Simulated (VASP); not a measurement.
# Sn in VASP: notebook, part 2 of 2

VASP 6.6.1. Earlier steps stand in the parts before.

### 3 Electric field gradients, PBE (equal xy, yz and zx shear strains of +1 %)

The input, INCAR:

```
  ALGO = Normal
  EDIFF = 1E-8
  ENCUT = 520
  GGA = PE
  ISIF = 2
  ISMEAR = -1
  KPAR = 4
  LASPH = T
  LCHARG = F
  LEFG = T
  LREAL = F
  LWAVE = F
  NBANDS = 21
  NELM = 100
  PREC = Accurate
  SIGMA = 0.05
```

The input, KPOINTS:

```
k-points
0
Gamma
  15 15 15
```

The input, POSCAR:

```
Sn
1.0
   -2.8933175000      2.9092240000      1.5906500000
    2.9092240000     -2.8933175000      1.5906500000
    2.9224760000      2.9224760000     -1.5614915000
Sn
2
Direct
    0.0000000000      0.0000000000      0.0000000000
    0.7500000000      0.2500000000      0.5000000000
```

Potentials or basis: VASP PAW PBE potentials, release 64 (Sn_d).

Run with:

```bash
cat potpaw_PBE.64/Sn_d/POTCAR > POTCAR
mpirun -np 4 vasp_std > vasp.out
```

OUTCAR:

```text
EDIFF = 1E-8
   ENCUT = 520
   GGA = PE
   ISIF = 2
   ISMEAR = -1
   LASPH = T
   LREAL = F
   NELM = 100
   PREC = Accurate

 ion  position               nearest neighbor table
   1  0.000  0.000  0.000-   2 3.01   2 3.01   2 3.03   2 3.03   2 3.75   2 3.75
   2  0.750  0.250  0.500-   1 3.01   1 3.01   1 3.03   1 3.03   1 3.75   1 3.75

  LATTYP: Found a base centered monoclinic cell.
 ALAT       =     3.1813795315
 B/A-ratio  =     2.5793945061
 C/A-ratio  =     1.3887506866
 COS(beta)  =    -0.3468037209

  Lattice vectors:

 A1 = (  -2.8933175000,   2.9092240000,   1.5906500000)
 A2 = (   2.9092240000,  -2.8933175000,   1.5906500000)
 A3 = (   2.9224760000,   2.9224760000,  -1.5614915000)

Analysis of symmetry for initial positions (statically):
=====================================================================
 Subroutine PRICEL returns:
 Original cell was already a primitive cell.
[... 769 lines left out ...]
  energy-cutoff  :      520.00
  volume of cell :       54.09
      direct lattice vectors                 reciprocal lattice vectors
    -2.893317500  2.909224000  1.590650000    -0.002417103  0.169921173  0.313499386
     2.909224000 -2.893317500  1.590650000     0.169921173 -0.002417103  0.313499386
     2.922476000  2.922476000 -1.561491500     0.170631957  0.170631957 -0.001706320

 POSITION                                       TOTAL-FORCE (eV/Angst)
 -----------------------------------------------------------------------------------
      0.00000      0.00000      0.00000        -0.023254      0.023254      0.000000
      0.01856      2.91983      0.80990         0.023254     -0.023254     -0.000000
 -----------------------------------------------------------------------------------
    total drift:                               -0.000000      0.000000     -0.000000

  FREE ENERGIE OF THE ION-ELECTRON SYSTEM (eV)
  ---------------------------------------------------
  free  energy   TOTEN  =        -7.5905171563 eV

  energy  without entropy=       -7.5829303653  energy(sigma->0) =       -7.58672376

 Electric field gradients (V/A^2)
---------------------------------------------------------------------
 ion       V_xx      V_yy      V_zz      V_xy      V_xz      V_yz
---------------------------------------------------------------------
   1     -22.186   -22.186    44.371     0.152     2.055     2.055
   2     -22.186   -22.186    44.371     0.152     2.055     2.055
---------------------------------------------------------------------

 Electric field gradients after diagonalization (V/A^2)
 (convention: |V_zz| > |V_xx| > |V_yy|)
----------------------------------------------------------------------
 ion       V_xx      V_yy      V_zz     asymmetry (V_yy - V_xx)/ V_zz
----------------------------------------------------------------------
   1     -22.338   -22.160    44.498       0.004
   2     -22.338   -22.160    44.498       0.004
----------------------------------------------------------------------

           NMR quadrupolar parameters

 Cq : quadrupolar parameter    Cq=e*Q*V_zz/h
 eta: asymmetry parameters     (V_yy - V_xx)/ V_zz
 Q  : nuclear electric quadrupole moment in mb (millibarn)
----------------------------------------------------------------------
 ion       Cq(MHz)       eta       Q (mb)
----------------------------------------------------------------------
   1       0.108       0.004       1.000
   2       0.108       0.004       1.000
----------------------------------------------------------------------
```

OSZICAR:

```text
N       E                     dE             d eps       ncg     rms          rms(c)
DAV:   1     0.222486138009E+03    0.22249E+03   -0.14401E+04 38602   0.209E+03
DAV:   2     0.154453578049E+02   -0.20704E+03   -0.20275E+03 38298   0.455E+02
DAV:   3    -0.688490460904E+01   -0.22330E+02   -0.22148E+02 43875   0.135E+02
DAV:   4    -0.758310423456E+01   -0.69820E+00   -0.69779E+00 43168   0.263E+01
DAV:   5    -0.761138497061E+01   -0.28281E-01   -0.28280E-01 53765   0.499E+00    0.240E+00
DAV:   6    -0.759484967102E+01    0.16535E-01   -0.31448E-02 51591   0.250E+00    0.134E+00
DAV:   7    -0.759057400735E+01    0.42757E-02   -0.18711E-02 51490   0.194E+00    0.166E-01
DAV:   8    -0.759051160195E+01    0.62405E-04   -0.21226E-03 46609   0.603E-01    0.365E-02
DAV:   9    -0.759051812223E+01   -0.65203E-05   -0.65612E-05 50909   0.751E-02    0.120E-02
DAV:  10    -0.759051735005E+01    0.77218E-06   -0.71955E-06 48392   0.344E-02    0.170E-03
DAV:  11    -0.759051745205E+01   -0.10200E-06   -0.39567E-07 47348   0.767E-03    0.101E-03
DAV:  12    -0.759051714292E+01    0.30913E-06   -0.43090E-08 40967   0.243E-03    0.236E-04
DAV:  13    -0.759051716227E+01   -0.19352E-07   -0.29437E-09 25009   0.566E-04    0.615E-05
DAV:  14    -0.759051715629E+01    0.59758E-08   -0.87457E-10 22704   0.306E-04
   1 F= -.75905172E+01 E0= -.75867238E+01  d E =-.758679E-02
```

Wall time 3.2 min (4 MPI ranks of Intel Xeon Platinum 8488C (Sapphire Rapids), shared host); peak memory 0.84 GiB.

Results:

| Property | Result |
| --- | --- |
| Free energy | -7.5905 eV |
| Pressure | 2.6 GPa |
| Largest force | 0.033 eV/Å |
| Band gap on the k mesh | zero (bands 14 and 15 overlap by 4.36 eV) |
| Largest electric field gradient by atom | Sn +44.5 V/Å² |

Forces in eV/Å, atoms in the order of the input:
```
Sn  -0.023  0.023  0.000
Sn   0.023 -0.023  0.000
```

Stress tensor (GPa, compression positive):
```
 2.95 -0.24 -0.29
-0.24  2.95 -0.29
-0.29 -0.29  1.93
```

Electric field gradients, principal values (V/Å²):
```
atom    least   middle  greatest (by size)
1 Sn  -22.160  -22.338              44.498
2 Sn  -22.160  -22.338              44.498
```

Caveat: the cell differs from its parent crystal (equal xy, yz and zx shear strains of +1 %); without QUAD_EFG the Cq values of the log hold for a quadrupole moment of 1 mb, not for the nuclei; spin-orbit coupling is left out, which moves the levels of the heavy elements.
